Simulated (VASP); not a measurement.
# BaF2 (Fm-3m) in VASP: a series of runs

Runs on BaF2. Level: PBE. Tasks: single point.

All numbers are computed with VASP 6.6.1; they aren't measurements. Logs are shortened: lines on timing, memory, paths and dates and some standing lists are left out, and cuts for length are marked.

### Step 1. The cell of the first run

Symmetry: Fm-3m, No. 225, cubic system. Conventional cell: a = 6.238 Å, b = 6.238 Å, c = 6.238 Å, α = 90.00°, β = 90.00°, γ = 90.00°. Ba (site symmetry m-3m) has 8 F at 2.70 Å within 3.6 Å. F (site symmetry -43m) has 4 Ba at 2.70 Å and 6 F at 3.12 Å within 3.6 Å.

### Step 2. Single point, PBE

INCAR reads:

```
SYSTEM = BaF2
  ALGO = Normal
  EDIFF = 1E-6
  ENCUT = 600
  GGA = PE
  GGA_COMPAT = .FALSE.
  ISIF = 2
  ISMEAR = -1
  LASPH = .TRUE.
  LCHARG = .FALSE.
  LREAL = .FALSE.
  LWAVE = .FALSE.
  NBANDS = 19
  NELM = 120
  PREC = Accurate
  SIGMA = 0.05
```

KPOINTS reads:

```
k-points
0
G
  8 8 8
  0 0 0
```

POSCAR reads:

```
BaF2
1.0
    0.0000000000      3.1191818289      3.1191818289
    3.1191818289      0.0000000000      3.1191818289
    3.1191818289      3.1191818289      0.0000000000
Ba F
1 2
Direct
    0.0000000000      0.0000000000      0.0000000000
    0.7500000000      0.7500000000      0.7500000000
    0.2500000000      0.2500000000      0.2500000000
```

Potentials or basis: VASP PAW PBE potentials, release 64 (Ba_sv, F).

Command:

```sh
$ cat potpaw_PBE.64/Ba_sv/POTCAR potpaw_PBE.64/F/POTCAR > POTCAR
$ mpirun -np 1 vasp_std > vasp.out
```

OUTCAR:

```text
SYSTEM = BaF2
   EDIFF = 1E-6
   ENCUT = 600
   GGA = PE
   ISIF = 2
   ISMEAR = -1
   LASPH = .TRUE.
   LREAL = .FALSE.
   NELM = 120
   PREC = Accurate

 ion  position               nearest neighbor table
   1  0.000  0.000  0.000-   2 2.70   2 2.70   2 2.70   3 2.70   3 2.70   3 2.70   3 2.70   2 2.70

   2  0.750  0.750  0.750-   1 2.70   1 2.70   1 2.70   1 2.70
   3  0.250  0.250  0.250-   1 2.70   1 2.70   1 2.70   1 2.70

  LATTYP: Found a face centered cubic cell.
 ALAT       =     6.2383636578

  Lattice vectors:

 A1 = (   0.0000000000,   3.1191818289,   3.1191818289)
 A2 = (   3.1191818289,   0.0000000000,   3.1191818289)
 A3 = (   3.1191818289,   3.1191818289,   0.0000000000)

Analysis of symmetry for initial positions (statically):
=====================================================================
 Subroutine PRICEL returns:
 Original cell was already a primitive cell.

 Routine SETGRP: Setting up the symmetry group for a
 face centered cubic supercell.

 Subroutine GETGRP returns: Found 48 space group operations
 (whereof 48 operations were pure point group operations)
 out of a pool of 48 trial point group operations.

The static configuration has the point symmetry O_h .

Analysis of symmetry for dynamics (positions and initial velocities):
=====================================================================
 Subroutine PRICEL returns:
 Original cell was already a primitive cell.

 Routine SETGRP: Setting up the symmetry group for a
 face centered cubic supercell.

 Subroutine GETGRP returns: Found 48 space group operations
 (whereof 48 operations were pure point group operations)
 out of a pool of 48 trial point group operations.

The dynamic configuration has the point symmetry O_h .

 Subroutine INISYM returns: Found 48 space group operations
 (whereof 48 operations are pure point group operations),
 and found     1 'primitive' translations

----------------------------------------------------------------------------------------

                                     Primitive cell

  volume of cell :      60.6949

  direct lattice vectors                    reciprocal lattice vectors
     0.000000000  3.119181829  3.119181829    -0.160298446  0.160298446  0.160298446
     3.119181829  0.000000000  3.119181829     0.160298446 -0.160298446  0.160298446
     3.119181829  3.119181829  0.000000000     0.160298446  0.160298446 -0.160298446

  length of vectors
     4.411189246  4.411189246  4.411189246     0.277645053  0.277645053  0.277645053

  position of ions in fractional coordinates (direct lattice)
     0.000000000  0.000000000  0.000000000
     0.750000000  0.750000000  0.750000000
     0.250000000  0.250000000  0.250000000

  ion indices of the primitive-cell ions
   primitive index   ion index
                 1           1
                 2           2
                 3           3

----------------------------------------------------------------------------------------

 KPOINTS: k-points

Automatic generation of k-mesh.
 Grid dimensions read from file:
 generate k-points for:    8    8    8

 Generating k-lattice:

  Cartesian coordinates                     Fractional coordinates (reciprocal lattice)
    -0.020037306  0.020037306  0.020037306     0.125000000  0.000000000  0.000000000
     0.020037306 -0.020037306  0.020037306     0.000000000  0.125000000  0.000000000
     0.020037306  0.020037306 -0.020037306     0.000000000  0.000000000  0.125000000

  Length of vectors
     0.034705632  0.034705632  0.034705632

  Shift w.r.t. Gamma in fractional coordinates (k-lattice)
     0.000000000  0.000000000  0.000000000

 Subroutine IBZKPT returns following result:
 ===========================================

 Found     29 irreducible k-points:

 Following reciprocal coordinates:
            Coordinates               Weight
  0.000000  0.000000  0.000000      1.000000
  0.125000  0.000000  0.000000      8.000000
  0.250000  0.000000  0.000000      8.000000
  0.375000  0.000000  0.000000      8.000000
  0.500000  0.000000  0.000000      4.000000
  0.125000  0.125000  0.000000      6.000000
[... 16 lines left out ...]
  0.500000  0.250000  0.125000     48.000000
 -0.375000  0.250000  0.125000     24.000000
 [... further k-points ...]
   k-points           NKPTS =     29   k-points in BZ     NKDIM =     29   number of bands    NBANDS=     19
   number of dos      NEDOS =    301   number of ions     NIONS =      3
   total plane-waves  NPLWV =  46656
   dimension x,y,z NGX =    36 NGY =   36 NGZ =   36
   dimension x,y,z NGXF=    72 NGYF=   72 NGZF=   72
   ions per type =               1   2
   NGX,Y,Z   is equivalent  to a cutoff of  13.57, 13.57, 13.57 a.u.
   NGXF,Y,Z  is equivalent  to a cutoff of  27.13, 27.13, 27.13 a.u.
 SYSTEM =  BaF2
   PREC   = accura    normal or accurate (medium, high low for compatibility)
   ISTART =      0    job   : 0-new  1-cont  2-samecut
   ICHARG =      2    charge: 1-file 2-atom 10-const
   ISPIN  =      1    spin polarized calculation?
   LNONCOLLINEAR =      F non collinear calculations
   LSORBIT =      F    spin-orbit coupling
   LASPH  =      T    aspherical Exc in radial PAW
   ENCUT  =  600.0 eV  44.10 Ry    6.64 a.u.   8.81  8.81  8.81*2*pi/ulx,y,z
   NELM   =    120;   NELMIN=  2; NELMDL= -5     # of ELM steps
   EDIFF  = 0.1E-05   stopping-criterion for ELM
   LREAL  =      F    real-space projection
   EDIFFG = 0.1E-04   stopping-criterion for IOM
   NSW    =      0    number of steps for IOM
   IBRION =     -1    ionic relax: 0-MD 1-quasi-New 2-CG
   NFREE  =      0    steps in history (QN), initial steepest desc. (CG)
   ISIF   =      2    stress and relaxation
   ISYM   =      2    0-nonsym 1-usesym 2-fastsym
   POTIM  = 0.5000    time-step for ionic-motion
   TEBEG  =    0.0;   TEEND  =   0.0 temperature during run
   PSTRESS=    0.0 pullay stress
   NELECT =      24.0000    total number of electrons
   NUPDOWN=      -1.0000    fix difference up-down
   EMIN   =  10.00;   EMAX   =-10.00  energy-range for DOS
   EFERMI =   0.00;   METHOD = LEGACY
   ISMEAR =    -1;   SIGMA  =   0.05  broadening in eV -4-tet -1-fermi 0-gaus
   EFERMI_NEDOS =   21; number of points for ismear=-14 and -15
   IALGO  =     38    algorithm
   IMIX   =      4    mixing-type and parameters
     AMIX     =   0.40;   BMIX     =  1.00
     AMIX_MAG =   1.60;   BMIX_MAG =  1.00
  volume/ion in A,a.u.               =      20.23       136.53
  Fermi-wavevector in a.u.,A,eV,Ry     =   1.201604  2.270702 19.644788  1.443851
  Thomas-Fermi vector in A             =   2.337408
   LORBIT       =      0    0 simple, 1 ext, 2 COOP (PROOUT), +10 PAW based schemes
   GGA     = PE    functional components
   LHFCALC =     F    Hartree Fock is set to
   AEXX    =    0.0000 exact exchange contribution
   IVDW    =     0    specifies the selected vdW correction
   LEPSILON=     F    determine dielectric tensor
   LRPA    =     F    only Hartree local field effects (RPA)
 non-spin polarized calculation
  energy-cutoff  :      600.00
  volume of cell :       60.69
 maximum number of plane-waves:      2085
   NGX = 17   NGY = 17   NGZ = 17

 number of electron      24.0000012 magnetization

 Free energy of the ion-electron system (eV)
  ---------------------------------------------------
  ext. energy  EPLUGINS =         0.00000000
  ---------------------------------------------------
  free energy    TOTEN  =       -17.12646814 eV

  energy without entropy =      -17.12646814  energy(sigma->0) =      -17.12646814

 E-fermi :  -0.9655     XC(G=0):  -8.6164

 val. band max:       -2.1473275757   @ k =  -0.2500   0.2500   0.0000
 cond. band min:       4.5370384414   @ k =   0.0000   0.0000   0.0000
 fundamental gap:      6.6843660172
 Fermi energy:        -0.9654529197

 k-point     1 :       0.0000    0.0000    0.0000
  band No.  band energies     occupation
      1     -25.2949      2.00000
      2     -21.0508      2.00000
      3     -21.0254      2.00000
      4     -10.1576      2.00000
      5     -10.1576      2.00000
      6     -10.1576      2.00000
[... 11 lines left out ...]
     18       9.0925      0.00000
     19      13.1750      0.00000

 k-point     2 :       0.1250    0.0000    0.0000
  band No.  band energies     occupation
      1     -25.2686      2.00000
      2     -21.0667      2.00000
      3     -21.0565      2.00000
      4     -10.1838      2.00000
      5     -10.1800      2.00000
      6     -10.1800      2.00000
[... 11 lines left out ...]
     18       9.1070      0.00000
     19      12.5069      0.00000

 k-point     3 :       0.2500    0.0000    0.0000
  band No.  band energies     occupation
      1     -25.2030      2.00000
      2     -21.1493      2.00000
      3     -21.0901      2.00000
      4     -10.2411      2.00000
      5     -10.2326      2.00000
      6     -10.2326      2.00000
[... 11 lines left out ...]
     18       9.1593      0.00000
     19      11.4897      0.00000

 k-point     4 :       0.3750    0.0000    0.0000
  band No.  band energies     occupation
      1     -25.1343      2.00000
      2     -21.2406      2.00000
      3     -21.1184      2.00000
      4     -10.2908      2.00000
      5     -10.2835      2.00000
      6     -10.2835      2.00000
[... 11 lines left out ...]
     18       9.2427      0.00000
     19      11.2400      0.00000

 k-point     5 :       0.5000    0.0000    0.0000
  band No.  band energies     occupation
      1     -25.1048      2.00000
      2     -21.2798      2.00000
      3     -21.1299      2.00000
      4     -10.3094      2.00000
      5     -10.3041      2.00000
      6     -10.3041      2.00000
[... 11 lines left out ...]
     18       9.2897      0.00000
     19      11.5473      0.00000
[... 334 lines left out ...]
      2     -21.3507      2.00000
      3     -21.1682      2.00000
      4     -10.5195      2.00000
      5     -10.5195      2.00000
      6     -10.0127      2.00000
[... 11 lines left out ...]
     18      10.5762      0.00000
     19      12.5174      0.00000

 k-point    22 :       0.3750    0.2500    0.1250
  band No.  band energies     occupation
      1     -25.1526      2.00000
      2     -21.1943      2.00000
      3     -21.1326      2.00000
      4     -10.3382      2.00000
      5     -10.3299      2.00000
      6     -10.1558      2.00000
[... 11 lines left out ...]
     18       9.5013      0.00000
     19      12.0933      0.00000

 k-point    23 :       0.5000    0.2500    0.1250
  band No.  band energies     occupation
      1     -25.0961      2.00000
      2     -21.2480      2.00000
      3     -21.1764      2.00000
      4     -10.3985      2.00000
      5     -10.3329      2.00000
      6     -10.2136      2.00000
[... 11 lines left out ...]
     18       9.9831      0.00000
     19      11.7395      0.00000

 k-point    24 :      -0.3750    0.2500    0.1250
  band No.  band energies     occupation
      1     -25.0720      2.00000
      2     -21.2704      2.00000
      3     -21.1951      2.00000
      4     -10.4227      2.00000
      5     -10.2862      2.00000
      6     -10.2849      2.00000
[... 11 lines left out ...]
     18      10.3045      0.00000
     19      11.5702      0.00000

 [... further k-points ...]
[... 5 lines left out ...]
  --------------------------------------------------------------------------------------
  -------------------------------------------------------------------------------------
  Total        0.4271770      0.4271770      0.4271770     -0.0000000      0.0000000     -0.0000000
  in kB       11.2762931     11.2762931     11.2762931     -0.0000000      0.0000000     -0.0000000
  external PRESSURE =      11.2762931 kB  Pullay stress =       0.0000000 kB

 VOLUME and BASIS-vectors are now :
 -----------------------------------------------------------------------------
  energy-cutoff  :      600.00
  volume of cell :       60.69
      direct lattice vectors                 reciprocal lattice vectors
     0.000000000  3.119181829  3.119181829    -0.160298446  0.160298446  0.160298446
     3.119181829  0.000000000  3.119181829     0.160298446 -0.160298446  0.160298446
     3.119181829  3.119181829  0.000000000     0.160298446  0.160298446 -0.160298446

 POSITION                                       TOTAL-FORCE (eV/Angst)
 -----------------------------------------------------------------------------------
      0.00000      0.00000      0.00000         0.000000     -0.000000      0.000000
      4.67877      4.67877      4.67877        -0.000000     -0.000000     -0.000000
      1.55959      1.55959      1.55959         0.000000      0.000000      0.000000
 -----------------------------------------------------------------------------------
    total drift:                                0.000000      0.000000      0.000000

  FREE ENERGIE OF THE ION-ELECTRON SYSTEM (eV)
  ---------------------------------------------------
  free  energy   TOTEN  =       -17.1264681384 eV

  energy  without entropy=      -17.1264681384  energy(sigma->0) =      -17.12646814
```

It took 72 s on 1 thread of Intel Xeon 8259CL, shared host; peak memory 0.22 GiB.

What came out:

```
Free energy            : -17.1265 eV
Pressure               : 1.1 GPa
Band gap on the k mesh : 6.68 eV (least direct gap 6.75 eV)
```

Levels at points of the mesh, in eV from the valence-band top:
| k point | band 9 | band 10 | band 11 | band 12 | band 13 | band 14 | band 15 | band 16 |
| --- | --- | --- | --- | --- | --- | --- | --- | --- |
| (0.00, 0.00, 0.00) | -1.44 | -0.07 | -0.07 | -0.07 | 6.68 | 9.11 | 9.11 | 11.24 |
| (0.50, 0.00, 0.00) | -0.64 | -0.35 | -0.17 | -0.17 | 8.99 | 9.10 | 9.10 | 9.71 |
| (0.50, 0.50, 0.00) | -0.34 | -0.33 | -0.33 | -0.11 | 7.21 | 8.91 | 10.55 | 11.80 |

Caveat: spin-orbit coupling is left out, which moves the levels of the heavy elements. A k mesh can miss the band edges.

### Step 3. Single point, PBE

INCAR reads:

```
  ALGO = Normal
  EDIFF = 1E-6
  ENCUT = 600
  GGA = PE
  GGA_COMPAT = False
  ISIF = 2
  ISMEAR = -1
  LASPH = True
  LCHARG = True
  LELF = True
  LREAL = False
  LVHAR = True
  LWAVE = False
  NBANDS = 19
  NELM = 120
  PREC = Accurate
  SIGMA = 0.05
```

KPOINTS reads:

```
k-points
0
Gamma
  8 8 8
```

POSCAR reads:

```
BaF2
1.0
    0.0000000000      3.1197752235      3.1197752235
    3.1197752235      0.0000000000      3.1197752235
    3.1197752235      3.1197752235      0.0000000000
Ba F
1 2
Direct
    0.0000000000      0.0000000000      0.0000000000
    0.7500000000      0.7500000000      0.7500000000
    0.2500000000      0.2500000000      0.2500000000
```

Potentials or basis: VASP PAW PBE potentials, release 64 (Ba_sv, F).

Command:

```sh
$ cat potpaw_PBE.64/Ba_sv/POTCAR potpaw_PBE.64/F/POTCAR > POTCAR
$ mpirun -np 1 vasp_std > vasp.out
```

Wall time 70 s (1 thread of Intel Xeon 8259CL, shared host); peak memory 0.22 GiB.

It converged, with:

| Property | Result |
| --- | --- |
| Free energy | -17.1268 eV |
| Pressure | 1.1 GPa |
| Band gap on the k mesh | 6.68 eV (least direct gap 6.75 eV) |

Levels at points of the mesh, in eV from the valence-band top:
```
           k point  band 9  band 10  band 11  band 12  band 13  band 14  band 15  band 16
(0.00, 0.00, 0.00)   -1.44    -0.07    -0.07    -0.07     6.68     9.11     9.11    11.24
(0.50, 0.00, 0.00)   -0.64    -0.35    -0.17    -0.17     8.99     9.10     9.10     9.71
(0.50, 0.50, 0.00)   -0.34    -0.33    -0.33    -0.11     7.21     8.90    10.55    11.79
```

Caveat: spin-orbit coupling is left out, which moves the levels of the heavy elements. PBE gaps usually lie below the measured ones, often by a third to a half.

### Step 4. Single point, PBE

This run uses another cell than the first one, of 20.31 Å³/atom.

INCAR reads:

```
PREC = Accurate
ENCUT = 600
EDIFF = 1E-6
ISMEAR = -1
SIGMA = 0.05
LREAL = False
LASPH = True
NELM = 120
ALGO = Normal
ISIF = 2
LWAVE = False
LCHARG = True
GGA = PE
LELF = True
LVHAR = True
NBANDS = 19
GGA_COMPAT = False
```

KPOINTS reads:

```
regular mesh
0
Gamma
  8 8 8
```

POSCAR reads:

```
BaF2
1.0
    0.0000000000      3.1229956589      3.1229956589
    3.1229956589      0.0000000000      3.1229956589
    3.1229956589      3.1229956589      0.0000000000
Ba F
1 2
Direct
    0.0000000000      0.0000000000      0.0000000000
    0.7500000000      0.7500000000      0.7500000000
    0.2500000000      0.2500000000      0.2500000000
```

Command:

```sh
$ cat potpaw_PBE.64/Ba_sv/POTCAR potpaw_PBE.64/F/POTCAR > POTCAR
$ mpirun -np 1 vasp_std > vasp.out
```

Run time: 69 s. Hardware: 1 thread of Intel Xeon 8259CL, shared host; peak memory 0.22 GiB.

It converged, with:

| Property | Result |
| --- | --- |
| Free energy | -17.1283 eV |
| Pressure | 0.9 GPa |
| Band gap on the k mesh | 6.67 eV (least direct gap 6.73 eV) |

Levels at points of the mesh, in eV from the valence-band top:
| k point | band 8 | band 9 | band 10 | band 11 | band 12 | band 13 | band 14 | band 15 | band 16 | band 17 |
| --- | --- | --- | --- | --- | --- | --- | --- | --- | --- | --- |
| (0.00, 0.00, 0.00) | -1.43 | -1.43 | -0.07 | -0.07 | -0.07 | 6.67 | 9.10 | 9.10 | 11.21 | 11.21 |
| (0.50, 0.00, 0.00) | -1.03 | -0.64 | -0.35 | -0.17 | -0.17 | 8.97 | 9.09 | 9.09 | 9.70 | 11.41 |
| (0.50, 0.50, 0.00) | -0.34 | -0.34 | -0.33 | -0.33 | -0.11 | 7.20 | 8.89 | 10.53 | 11.77 | 11.77 |

Caveat: spin-orbit coupling is left out, which moves the levels of the heavy elements. A k mesh can miss the band edges.

### Step 5. Overview

```csv
cell,gap on the mesh (eV),pressure (GPa)
"a = 4.411 Å, angles 60.0°, 3 atoms",6.68,1.1
"a = 4.412 Å, angles 60.0°, 3 atoms",6.68,1.1
"a = 4.417 Å, angles 60.0°, 3 atoms",6.67,0.9
```

Alike in all rows: task single point; level PBE; potentials or basis VASP PAW PBE potentials, release 64 (Ba_sv, F); no spin polarisation; k mesh 8 × 8 × 8; cutoff (eV) 600; smearing fermi-dirac 0.05 eV.

Caveats: spin-orbit coupling is left out, which moves the levels of the heavy elements.

Absolute energies hang on the potentials; compare differences alone.
